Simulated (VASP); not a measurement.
# TiO2 (P1) in VASP: further runs

The runs below take TiO2 through single point, with PBE+U.

Program: VASP 6.6.1. These are calculated values, not measurements. Logs are shortened: lines on timing, memory, paths and dates and some standing lists are left out, and cuts for length are marked.

## Step 1: The cell of the first run

The typed cell holds 18 atoms: a = 5.802 Å, b = 6.377 Å, c = 10.050 Å, α = 90.00°, β = 90.00°, γ = 90.00°.

## Step 2: Single point, PBE+U

File INCAR:

```
  PREC = Accurate
  ENCUT = 520
  EDIFF = 1E-6
  ISMEAR = -1
  SIGMA = 0.0517
  LREAL = False
  LASPH = True
  NELM = 200
  ALGO = Normal
  ISIF = 2
  LWAVE = False
  LCHARG = False
  LMAXMIX = 4
  LDAU = True
  LDAUTYPE = 2
  LDAUL = 2 -1
  LDAUU = 4 0
  LDAUJ = 0 0
  LDAUPRINT = 1
  GGA = PE
  NBANDS = 87
  GGA_COMPAT = False
```

File KPOINTS:

```
Automatic mesh
0
Gamma
  2 2 1
  0.5 0.5 0
```

File POSCAR:

```
TiO2
1.0
    2.9010467779     -5.0247604144      0.0000000000
    0.0000000000      0.0000000000     -6.3765030174
    8.7031403336      5.0247604145      0.0000000000
Ti O
6 12
Direct
    0.2580154408      0.6613723837      0.2547856351
    0.7584253108      0.6729842342      0.7479276958
    0.0041986581      0.3276967006      0.5125401091
    0.5034063817      0.3385579830      0.0064226861
    0.7742831578      0.9920443827      0.2497914841
    0.2567859721      1.0036051081      0.7578838937
    1.0039971520      0.8098330677      0.2225537246
    0.4934129153      0.8240181155      0.7148033714
    0.1782359242      0.4532067172      0.3793744694
    0.6786152889      0.4914791056      0.8877981977
    0.8267905704      0.1488881911      0.4126026632
    0.3150745629      0.1860064987      0.8886770359
    0.7022135506      0.1555534432      0.1017580560
    0.1943482828      0.1712805588      0.6065993812
    0.3431426499      0.5134936800      0.1027652189
    0.8705932535      0.5256321515      0.6101304867
    0.4871276654      0.8444576887      0.2814358682
    0.9915940403      0.8514235758      0.7832961487
```

Potentials or basis: VASP PAW PBE potentials, release 64 (Ti_sv, O).

Started as:

```bash
$ cat potpaw_PBE.64/Ti_sv/POTCAR potpaw_PBE.64/O/POTCAR > POTCAR
$ mpirun -np 1 vasp_std > vasp.out
```

OUTCAR:

```text
PREC = Accurate
   ENCUT = 520
   EDIFF = 1E-6
   ISMEAR = -1
   LREAL = False
   LASPH = True
   NELM = 200
   ISIF = 2
   GGA = PE

 ion  position               nearest neighbor table
   1  0.258  0.661  0.255-   7 1.78  17 1.79  15 1.86   9 1.88
   2  0.758  0.673  0.748-  16 1.80  18 1.80   8 1.84  10 1.88
   3  0.004  0.328  0.513-  14 1.76  16 1.78  11 1.84   9 1.86
   4  0.503  0.339  0.006-  15 1.75  10 1.85  12 1.88  13 1.90
   5  0.774  0.992  0.250-   7 1.79  13 1.86  17 1.94  11 1.94
   6  0.257  0.004  0.758-  12 1.79  18 1.84   8 1.84  14 1.89
   7  0.004  0.810  0.223-   1 1.78   5 1.79
   8  0.493  0.824  0.715-   6 1.84   2 1.84
   9  0.178  0.453  0.379-   3 1.86   1 1.88
  10  0.679  0.491  0.888-   4 1.85   2 1.88
  11  0.827  0.149  0.413-   3 1.84   5 1.94
  12  0.315  0.186  0.889-   6 1.79   4 1.88
  13  0.702  0.156  0.102-   5 1.86   4 1.90
  14  0.194  0.171  0.607-   3 1.76   6 1.89
  15  0.343  0.513  0.103-   4 1.75   1 1.86
  16  0.871  0.526  0.610-   3 1.78   2 1.80
  17  0.487  0.844  0.281-   1 1.79   5 1.94
  18  0.992  0.851  0.783-   2 1.80   6 1.84

  LATTYP: Found a simple orthorhombic cell.
 ALAT       =     5.8020935558
 B/A-ratio  =     1.0990003791
 C/A-ratio  =     1.7320508076

  Lattice vectors:

 A1 = (   2.9010467779,  -5.0247604144,   0.0000000000)
 A2 = (   0.0000000000,   0.0000000000,  -6.3765030174)
 A3 = (   8.7031403336,   5.0247604145,   0.0000000000)

Analysis of symmetry for initial positions (statically):
=====================================================================
 Subroutine PRICEL returns:
 Original cell was already a primitive cell.

 Routine SETGRP: Setting up the symmetry group for a
 simple orthorhombic supercell.

 Subroutine GETGRP returns: Found  1 space group operations
 (whereof  1 operations were pure point group operations)
 out of a pool of  8 trial point group operations.

The static configuration has the point symmetry C_1 .

Analysis of symmetry for dynamics (positions and initial velocities):
=====================================================================
 Subroutine PRICEL returns:
 Original cell was already a primitive cell.

 Routine SETGRP: Setting up the symmetry group for a
 simple orthorhombic supercell.

 Subroutine GETGRP returns: Found  1 space group operations
 (whereof  1 operations were pure point group operations)
 out of a pool of  8 trial point group operations.

The dynamic configuration has the point symmetry C_1 .

 Subroutine INISYM returns: Found  1 space group operations
 (whereof  1 operations are pure point group operations),
 and found     1 'primitive' translations

----------------------------------------------------------------------------------------

                                     Primitive cell

  volume of cell :     371.8028

  direct lattice vectors                    reciprocal lattice vectors
     2.901046778 -5.024760414  0.000000000     0.086175791 -0.149260848  0.000000000
     0.000000000  0.000000000 -6.376503017     0.000000000  0.000000000 -0.156825771
     8.703140334  5.024760415  0.000000000     0.086175791  0.049753616  0.000000000

  length of vectors
     5.802093556  6.376503017 10.049520829     0.172351581  0.156825771  0.099507232

  position of ions in fractional coordinates (direct lattice)
     0.258015441  0.661372384  0.254785635
     0.758425311  0.672984234  0.747927696
[... 72 lines left out ...]
   dimension x,y,z NGXF=    96 NGYF=   96 NGZF=  160
   ions per type =               6  12
   NGX,Y,Z   is equivalent  to a cutoff of  13.75, 12.51, 13.23 a.u.
   NGXF,Y,Z  is equivalent  to a cutoff of  27.51, 25.03, 26.47 a.u.
 SYSTEM =  unknown system
   PREC   = accura    normal or accurate (medium, high low for compatibility)
   ISTART =      0    job   : 0-new  1-cont  2-samecut
   ICHARG =      2    charge: 1-file 2-atom 10-const
   ISPIN  =      1    spin polarized calculation?
   LNONCOLLINEAR =      F non collinear calculations
   LSORBIT =      F    spin-orbit coupling
[... 35 lines left out ...]
  o =  0.2041  v =  0.0000  0.0000  0.0000  0.0000  0.0000  0.4078  0.3843 -0.0560  0.4120  0.7163      0.0000  0.0000  0.0000  0.0000  0.0000  0.0000  0.0000  0.0000  0.0000  0.0000
  o =  0.2164  v = -0.3560  0.8795 -0.1311  0.0132 -0.2870  0.0000  0.0000  0.0000  0.0000  0.0000      0.0000  0.0000  0.0000  0.0000  0.0000  0.0000  0.0000  0.0000  0.0000  0.0000
  o =  0.2164  v =  0.0000  0.0000  0.0000  0.0000  0.0000 -0.3560  0.8795 -0.1311  0.0132 -0.2870      0.0000  0.0000  0.0000  0.0000  0.0000  0.0000  0.0000  0.0000  0.0000  0.0000
  o =  0.2335  v =  0.0000  0.0000  0.0000  0.0000  0.0000  0.1322  0.1933  0.0858 -0.9039  0.3476      0.0000  0.0000  0.0000  0.0000  0.0000  0.0000  0.0000  0.0000  0.0000  0.0000
  o =  0.2335  v =  0.1322  0.1933  0.0858 -0.9039  0.3476  0.0000  0.0000  0.0000  0.0000  0.0000      0.0000  0.0000  0.0000  0.0000  0.0000  0.0000  0.0000  0.0000  0.0000  0.0000

 number of electron     144.0000008 magnetization

 Free energy of the ion-electron system (eV)
  ---------------------------------------------------
  ext. energy  EPLUGINS =         0.00000000
  ---------------------------------------------------
  free energy    TOTEN  =      -141.92712990 eV

  energy without entropy =     -141.92712990  energy(sigma->0) =     -141.92712990

 E-fermi :   0.0558     XC(G=0):  -7.4413

 val. band max:       -1.2867371597   @ k =   0.2500   0.2500   0.0000
 cond. band min:       2.4234198162   @ k =   0.2500   0.2500   0.0000
 fundamental gap:      3.7101569759
 Fermi energy:         0.0557539260

 k-point     1 :       0.2500    0.2500    0.0000
  band No.  band energies     occupation
      1     -58.4613      2.00000
      2     -58.0662      2.00000
      3     -58.0388      2.00000
      4     -57.9977      2.00000
      5     -57.9600      2.00000
      6     -57.4983      2.00000
[... 76 lines left out ...]
     83       3.4924      0.00000
     84       3.5765      0.00000

 k-point     2 :       0.2500   -0.2500    0.0000
  band No.  band energies     occupation
      1     -58.4613      2.00000
      2     -58.0662      2.00000
      3     -58.0388      2.00000
      4     -57.9977      2.00000
      5     -57.9600      2.00000
      6     -57.4983      2.00000
[... 76 lines left out ...]
     83       3.4621      0.00000
     84       3.5349      0.00000
 [bands above 84 left out]

------------------------ aborting loop because EDIFF is reached ----------------------------------------

  FORCE on cell =-STRESS in cart. coord.  units (eV):
  Direction    XX          YY          ZZ          XY          YZ          ZX
  --------------------------------------------------------------------------------------
  -------------------------------------------------------------------------------------
  Total        3.2053275      7.0013164      6.8790162     -2.5183812     -7.3033003     -2.0383601
  in kB       13.8124378     30.1701615     29.6431440    -10.8522402    -31.4714745     -8.7837273
  external PRESSURE =      24.5419144 kB  Pullay stress =       0.0000000 kB

 VOLUME and BASIS-vectors are now :
 -----------------------------------------------------------------------------
  energy-cutoff  :      520.00
  volume of cell :      371.80
      direct lattice vectors                 reciprocal lattice vectors
     2.901046778 -5.024760414  0.000000000     0.086175791 -0.149260848  0.000000000
     0.000000000  0.000000000 -6.376503017     0.000000000  0.000000000 -0.156825771
     8.703140334  5.024760415  0.000000000     0.086175791  0.049753616  0.000000000

 POSITION                                       TOTAL-FORCE (eV/Angst)
 -----------------------------------------------------------------------------------
      2.96595     -0.01623     -4.21724         0.983774     -0.089195      2.116989
      8.70955     -0.05275     -4.29129         0.560493      1.498460      0.231498
      4.47289      2.55429     -2.08956        -2.042194     -1.923719      0.520475
      1.51630     -2.49722     -2.15882        -0.777000     -2.498815      1.622763
      4.42020     -2.63544     -6.32577         0.159656      2.945555     -1.653925
      7.34092      2.51790     -0.02299        -1.663366     -0.592812     -0.112511
[... 10 lines left out ...]
      3.86256     -1.03355     -5.38469         1.098816     -1.503086     -0.861882
      9.69380     -1.04665     -5.42911         0.748421      0.060980     -0.407922
 -----------------------------------------------------------------------------------
    total drift:                                0.000887     -0.000869     -0.001529

  FREE ENERGIE OF THE ION-ELECTRON SYSTEM (eV)
  ---------------------------------------------------
  free  energy   TOTEN  =      -141.9271299001 eV

  energy  without entropy=     -141.9271299001  energy(sigma->0) =     -141.92712990
```

It took 5.5 min on 1 thread of Oxide Virtual Turin-like, shared host; peak memory 0.38 GiB.

What came out:

- Free energy: -141.9271 eV
- Pressure: 2.5 GPa
- Largest force: 3.382 eV/Å
- Band gap on the k mesh: 3.71 eV

Forces on the atoms (eV/Å):
```
Ti   0.984 -0.089  2.117
Ti   0.560  1.498  0.231
Ti  -2.042 -1.924  0.520
Ti  -0.777 -2.499  1.623
Ti   0.160  2.946 -1.654
Ti  -1.663 -0.593 -0.113
O   -0.957  0.332 -0.361
O    0.005 -0.066 -0.091
O   -0.041 -0.642 -1.056
O    0.142 -0.227 -0.261
O   -1.928 -0.193  1.185
O    1.232  0.389 -0.400
O    0.404  0.313 -0.043
O    2.093 -0.225  1.348
O    0.298  1.419 -1.047
O   -0.318  1.002 -0.728
O    1.099 -1.503 -0.862
O    0.748  0.061 -0.408
```

Levels at points of the mesh, in eV from the valence-band top:
```tsv
k point	band 70	band 71	band 72	band 73	band 74	band 75
(0.25, 0.25, 0.00)	-0.31	-0.22	0.00	3.71	3.82	3.88
```

Eigenvalues of the final occupation matrices:
```csv
site,spin,trace,eigenvalues
site 1 d,1,0.91,0.12 0.13 0.20 0.21 0.25
site 1 d,2,0.91,0.12 0.13 0.20 0.21 0.25
site 2 d,1,0.90,0.12 0.13 0.20 0.21 0.25
site 2 d,2,0.90,0.12 0.13 0.20 0.21 0.25
site 3 d,1,0.94,0.12 0.12 0.21 0.22 0.25
site 3 d,2,0.94,0.12 0.12 0.21 0.22 0.25
site 4 d,1,0.89,0.12 0.12 0.19 0.21 0.25
site 4 d,2,0.89,0.12 0.12 0.19 0.21 0.25
site 5 d,1,0.85,0.11 0.12 0.18 0.21 0.22
site 5 d,2,0.85,0.11 0.12 0.18 0.21 0.22
site 6 d,1,0.89,0.11 0.12 0.20 0.22 0.23
site 6 d,2,0.89,0.11 0.12 0.20 0.22 0.23
```

Caveat: the k points lie up to 0.63 Å⁻¹ apart; the atoms stand as in a frame of molecular dynamics; a shifted mesh leaves out Γ, where band edges can lie; forces of over 1 eV/Å act on the atoms, so gaps and moduli don't describe the material at rest. A k mesh can miss the band edges.

## Step 3: Single point, PBE+U

File INCAR:

```
PREC = Accurate
ENCUT = 520
EDIFF = 1E-6
ISMEAR = -1
SIGMA = 0.0517
LREAL = F
LASPH = T
NELM = 200
ALGO = Normal
ISIF = 2
LWAVE = F
LCHARG = F
LMAXMIX = 4
LDAU = T
LDAUTYPE = 2
LDAUL = 2 -1
LDAUU = 4 0
LDAUJ = 0 0
LDAUPRINT = 1
GGA = PE
NBANDS = 87
GGA_COMPAT = F
```

KPOINTS is that of step 2.

File POSCAR:

```
TiO2
1.0
    2.9010467779     -5.0247604144      0.0000000000
    0.0000000000      0.0000000000     -6.3765030174
    8.7031403336      5.0247604145      0.0000000000
Ti O
6 12
Direct
    0.2748367675      0.6661894440      0.2519964745
    0.7575567272      0.6939949668      0.7523650368
    0.0200571827      0.3356651748      0.5099464107
    0.5167535127      0.3359035500      0.0008499101
    0.7569160884      0.9887781724      0.2632539443
    0.2561300290      1.0173522983      0.7650870317
    0.9989653883      0.8028328358      0.2307436858
    0.5086311081      0.8666201498      0.7195354921
    0.1971985811      0.4567647803      0.3612846135
    0.6929039615      0.4994416205      0.8832121396
    0.8389654694      0.1645557129      0.3928540501
    0.3226347842      0.1489460598      0.9180685468
    0.6949497132      0.1580148237      0.1081605418
    0.1805931951      0.2067374541      0.6306325628
    0.3844303850      0.5217769036      0.0988358727
    0.8582822167      0.5200281394      0.6012890681
    0.5317837962      0.8247181858      0.3120172981
    0.9951637344      0.8574056948      0.7979967217
```

Potentials or basis: VASP PAW PBE potentials, release 64 (Ti_sv, O).

Started as:

```bash
$ cat potpaw_PBE.64/Ti_sv/POTCAR potpaw_PBE.64/O/POTCAR > POTCAR
$ mpirun -np 1 vasp_std > vasp.out
```

Wall time 4.2 min (1 thread of Oxide Virtual Turin-like, shared host); peak memory 0.38 GiB.

It converged, with:

| Item | Value |
| --- | --- |
| Free energy | -141.6675 eV |
| Pressure | 2.3 GPa |
| Largest force | 4.664 eV/Å |
| Band gap on the k mesh | 3.52 eV |

Forces on the atoms (eV/Å):
```
Ti  -0.220 -0.108  0.327
Ti  -0.640 -0.182  2.105
Ti  -4.356 -1.560 -0.589
Ti   1.272 -2.391  1.812
Ti  -1.232 -2.681 -1.448
Ti  -0.244  0.603 -0.191
O    0.095 -0.633 -0.287
O   -0.133 -0.463  0.523
O    1.424  0.943  0.377
O   -0.520 -0.428 -0.390
O    2.016  0.529 -0.877
O   -0.512  0.378 -0.037
O    0.082  0.448  0.063
O    2.201 -0.611  1.435
O    0.573  2.300 -2.055
O    0.583  1.798 -1.898
O   -0.829  2.572  1.390
O    0.440 -0.515 -0.260
```

Stress tensor (GPa, compression positive):
```
 1.78 -1.22 -1.14
-1.22  2.62 -0.69
-1.14 -0.69  2.63
```

Levels at points of the mesh, in eV from the valence-band top:
```tsv
k point	band 69	band 70	band 71	band 72	band 73	band 74	band 75	band 76
(0.25, 0.25, 0.00)	-0.46	-0.28	-0.19	-0.01	3.57	3.67	3.77	3.95
```

Eigenvalues of the final occupation matrices:
| site | spin | trace | eigenvalues |
| --- | --- | --- | --- |
| site 1 d | 1 | 0.88 | 0.12 0.12 0.19 0.20 0.25 |
| site 1 d | 2 | 0.88 | 0.12 0.12 0.19 0.20 0.25 |
| site 2 d | 1 | 0.87 | 0.12 0.12 0.18 0.22 0.24 |
| site 2 d | 2 | 0.87 | 0.12 0.12 0.18 0.22 0.24 |
| site 3 d | 1 | 0.91 | 0.12 0.12 0.19 0.20 0.27 |
| site 3 d | 2 | 0.91 | 0.12 0.12 0.19 0.20 0.27 |
| site 4 d | 1 | 0.92 | 0.12 0.13 0.19 0.22 0.26 |
| site 4 d | 2 | 0.92 | 0.12 0.13 0.19 0.22 0.26 |
| site 5 d | 1 | 0.92 | 0.12 0.13 0.19 0.23 0.25 |
| site 5 d | 2 | 0.92 | 0.12 0.13 0.19 0.23 0.25 |
| site 6 d | 1 | 0.90 | 0.12 0.12 0.21 0.21 0.25 |
| site 6 d | 2 | 0.90 | 0.12 0.12 0.21 0.21 0.25 |

Caveat: the k points lie up to 0.63 Å⁻¹ apart; the atoms stand as in a frame of molecular dynamics; a shifted mesh leaves out Γ, where band edges can lie; forces of over 1 eV/Å act on the atoms, so gaps and moduli don't describe the material at rest.

## Step 4: Single point, PBE+U

File INCAR:

```
PREC = Accurate ; ENCUT = 520
EDIFF = 1E-6 ; ISMEAR = -1
SIGMA = 0.0517 ; LREAL = F
LASPH = T ; NELM = 200
ALGO = Normal ; ISIF = 2
LWAVE = F ; LCHARG = F
LMAXMIX = 4 ; LDAU = T
LDAUTYPE = 2 ; LDAUL = 2 -1
LDAUU = 4 0 ; LDAUJ = 0 0
LDAUPRINT = 1 ; GGA = PE
NBANDS = 87 ; GGA_COMPAT = F
```

KPOINTS is that of step 3.

File POSCAR:

```
TiO2
1.0
    2.9010467779     -5.0247604144      0.0000000000
    0.0000000000      0.0000000000     -6.3765030174
    8.7031403336      5.0247604145      0.0000000000
Ti O
6 12
Direct
    0.2652919046      0.6416956110      0.2578177174
    0.7624951920      0.6511573803      0.7493383457
    0.0128117843      0.3330057234      0.5124419742
    0.5523571415      0.3093890169      0.0126141933
    0.7652845505      0.9697440718      0.2566119395
    0.2760160605      1.0048429339      0.7642361541
    1.0259042317      0.8002688913      0.2396997813
    0.5307427932      0.8484606665      0.7118949129
    0.2127193966      0.4784418657      0.3993543648
    0.6942759681      0.4713349922      0.8803461332
    0.8137792084      0.1451787912      0.4077514913
    0.3569871866      0.1246521797      0.9199336292
    0.7529916829      0.1225196629      0.0977930807
    0.2059433672      0.2117422349      0.6370216319
    0.3700826874      0.4931836449      0.1131900411
    0.8059275695      0.5161335282      0.5896330778
    0.4917370447      0.8476798310      0.2858744931
    1.0291629415      0.8145726562      0.7890275121
```

Started as:

```bash
$ cat potpaw_PBE.64/Ti_sv/POTCAR potpaw_PBE.64/O/POTCAR > POTCAR
$ mpirun -np 1 vasp_std > vasp.out
```

Run time: 4.1 min. Hardware: 1 thread of Oxide Virtual Turin-like, shared host; peak memory 0.38 GiB.

The run converged. Its results:

| Property | Result |
| --- | --- |
| Free energy | -142.0002 eV |
| Pressure | -0.6 GPa |
| Largest force | 2.984 eV/Å |
| Band gap on the k mesh | 3.71 eV |

Forces in eV/Å, atoms in the order of the input:
```
Ti   1.229 -2.251  0.034
Ti  -0.445 -1.068 -2.565
Ti  -1.380  0.012  1.036
Ti  -0.731  0.287  0.412
Ti   1.338 -0.087 -1.665
Ti  -0.986  0.068  1.291
O   -1.901  2.016 -1.107
O    0.319  0.225  0.274
O    0.799  1.113  1.052
O    0.983  0.931  1.038
O    0.465 -1.152 -0.361
O    1.117  0.133 -0.982
O   -0.090  0.567 -0.778
O   -0.197  0.448  0.222
O   -0.371 -0.952  1.097
O    0.179 -0.445  0.362
O    0.028  0.189  0.629
O   -0.357 -0.032  0.011
```

Stress tensor (GPa, compression positive):
```
-0.79  0.90  1.77
 0.90 -0.02 -0.70
 1.77 -0.70 -0.92
```

Levels at points of the mesh, in eV from the valence-band top:
```tsv
k point	band 70	band 71	band 72	band 73	band 74	band 75
(0.25, 0.25, 0.00)	-0.20	-0.08	0.00	3.71	3.81	3.94
```

Eigenvalues of the final occupation matrices:
```tsv
site	spin	trace	eigenvalues
site 1 d	1	0.94	0.12 0.13 0.21 0.21 0.27
site 1 d	2	0.94	0.12 0.13 0.21 0.21 0.27
site 2 d	1	0.88	0.12 0.12 0.20 0.21 0.23
site 2 d	2	0.88	0.12 0.12 0.20 0.21 0.23
site 3 d	1	0.85	0.11 0.12 0.19 0.21 0.22
site 3 d	2	0.85	0.11 0.12 0.19 0.21 0.22
site 4 d	1	0.85	0.11 0.12 0.19 0.21 0.22
site 4 d	2	0.85	0.11 0.12 0.19 0.21 0.22
site 5 d	1	0.87	0.11 0.12 0.20 0.20 0.23
site 5 d	2	0.87	0.11 0.12 0.20 0.20 0.23
site 6 d	1	0.87	0.12 0.12 0.20 0.20 0.23
site 6 d	2	0.87	0.12 0.12 0.20 0.20 0.23
```

Caveat: the k points lie up to 0.63 Å⁻¹ apart; the atoms stand as in a frame of molecular dynamics; a shifted mesh leaves out Γ, where band edges can lie; forces of over 1 eV/Å act on the atoms, so gaps and moduli don't describe the material at rest.

## Step 5: The runs side by side

```csv
cell,gap on the mesh (eV),pressure (GPa),largest force (eV/Å)
"as given, atomic positions A",3.71,2.5,3.38
"as given, atomic positions B",3.52,2.3,4.66
"as given, atomic positions C",3.71,-0.6,2.98
```

Alike in all rows: task single point; level PBE+U; potentials or basis VASP PAW PBE potentials, release 64 (Ti_sv, O); no spin polarisation; Ti d U = 4.0 eV; k mesh 2 × 2 × 1, shifted; cutoff (eV) 520; smearing fermi-dirac 0.0517 eV.

Caveats: all runs use coarse meshes; the atoms stand as in a frame of molecular dynamics; a shifted mesh leaves out Γ, where band edges can lie; forces of over 1 eV/Å act on the atoms, so gaps and moduli don't describe the material at rest.

Total energies depend on the potentials used, so only differences within one code and one set of settings carry meaning.
